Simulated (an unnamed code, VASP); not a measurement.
## Cd4SeS3 in VASP and in the unnamed code

```
CELL_PARAMETERS angstrom
4.87744 0.00000 0.00000
0.00000 4.87744 0.00000
0.00000 0.00000 8.14389
ATOMIC_POSITIONS crystal
Cd 0.00000 0.50000 0.22447
Cd 0.50000 0.00000 0.22447
Cd 0.00000 0.50000 0.77553
Cd 0.50000 0.00000 0.77553
Se 0.00000 0.00000 0.50000
S 0.50000 0.50000 0.29119
S 0.50000 0.50000 0.70881
S 0.00000 0.00000 0.00000
```

Alike in both runs: functional PBE; k mesh 3 × 3 × 1; occupations gaussian, width 0.15 eV; no spin polarisation.

The unnamed code relaxed the structure, and its values are those at the end. VASP's run is a single point on that final structure, the one shown.

```csv
,VASP,unnamed code
version,VASP 6.6.1,unnamed code
potentials or method,"VASP PAW PBE potentials, release 64 (Cd, Se, S)","scalar-relativistic, plane waves, PAW"
plane-wave cutoff (eV),500,420
valence electrons in the cell,72,114
```

|  | VASP | unnamed code | unnamed code less VASP |
| --- | --- | --- | --- |
| gap on the k mesh at the Fermi level (eV) | none | none | - |
| pressure (GPa) | 0.4 | 0.1 | -0.32 |
| rms of the force components (eV/Å) | 0.011 | 0.008 | -0.0028 |

A gap of «none» marks a metal or a gap that the smearing closes. VASP's potentials hold 72 valence electrons a cell and the unnamed code's 114, so a difference there can come from the potentials and not from the codes.

The k mesh is coarse, so the values compare programs but aren't converged.

How long it took:

|  | VASP | unnamed code |
| --- | --- | --- |
| wall time | not given | 26 s |
| run on | 1 core | 1 thread |
| processor | Intel Xeon 8481C | Intel Xeon 6975P-C (Granite Rapids) |
| launch command | `mpirun -np 1 vasp_std > vasp.out` | `dft run input.yaml --threads 1 --pin off --max-ram 2560MiB --backend cpu --events-out ev --progress --plain --runs-dir out` |

Each time is that of a single run on a shared host, so it is rough. The unnamed code's time covers its whole relaxation, of 11 steps. The unnamed code was a development build.
